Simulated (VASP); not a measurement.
Write the native input for VASP 6.6.1 that does the following.

```
Task                   : single point
Functional             : r2SCAN
Potentials or basis    : VASP PAW PBE potentials, release 64 (Li_sv, Br)
Cutoff                 : 830 eV
k mesh                 : 4 × 4 × 4
Occupations            : gaussian, width 0.01 eV
Spin                   : no spin polarisation
Dipole correction      : no
Further INCAR settings : ALGO = Normal; EDIFF = 1e-06; NBANDS = 12
```

Crystal: LiBr.

```
CELL_PARAMETERS angstrom
0.00000 2.73955 2.73955
2.73955 0.00000 2.73955
2.73955 2.73955 0.00000
ATOMIC_POSITIONS crystal
Li 0.00000 0.00000 0.00000
Br 0.50000 0.50000 0.50000
```

The input as run:

POSCAR

```
LiBr
1.0
    0.0000000000      2.7395485832      2.7395485832
    2.7395485832      0.0000000000      2.7395485832
    2.7395485832      2.7395485832      0.0000000000
Li Br
1 1
Direct
    0.0000000000      0.0000000000      0.0000000000
    0.5000000000      0.5000000000      0.5000000000
```

INCAR.step1

```
  PREC = Accurate
  ENCUT = 830
  ISMEAR = 0
  SIGMA = 0.01
  LREAL = False
  LASPH = True
  NELM = 120
  NBANDS = 12
  GGA = PE
  ALGO = Normal
  EDIFF = 1E-5
  LWAVE = True
  LCHARG = False
  GGA_COMPAT = False
```

INCAR.step2

```
  PREC = Accurate
  ENCUT = 830
  EDIFF = 1E-6
  ISMEAR = 0
  SIGMA = 0.01
  LREAL = False
  LASPH = True
  NELM = 120
  ALGO = Normal
  ISIF = 2
  LWAVE = False
  LCHARG = True
  METAGGA = R2SCAN
  LMIXTAU = True
  LELF = True
  LVHAR = True
  NBANDS = 12
  ISTART = 1
  GGA_COMPAT = False
```

KPOINTS

```
Automatic mesh
0
Gamma
  4 4 4
```

Potentials or basis: VASP PAW PBE potentials, release 64 (Li_sv, Br).

Command:

```console
$ cat potpaw_PBE.64/Li_sv/POTCAR potpaw_PBE.64/Br/POTCAR > POTCAR
$ cp INCAR.step1 INCAR
$ mpirun -np 1 vasp_std > vasp.out
$ cp INCAR.step2 INCAR
$ mpirun -np 1 vasp_std > vasp.out
```

Results of the run:

| Property | Result |
| --- | --- |
| Pressure | -0.3 GPa |
| Band gap on the k mesh | 5.93 eV, direct |

Caveat: the k points lie up to 0.50 Å⁻¹ apart; the PAW data sets were made with another functional, which shifts forces and pressure a little.

Run time: 27 s on 1 thread of Intel(R) Xeon(R) Platinum 8559C (Emerald Rapids) (shared host), peak memory 0.22 GiB.
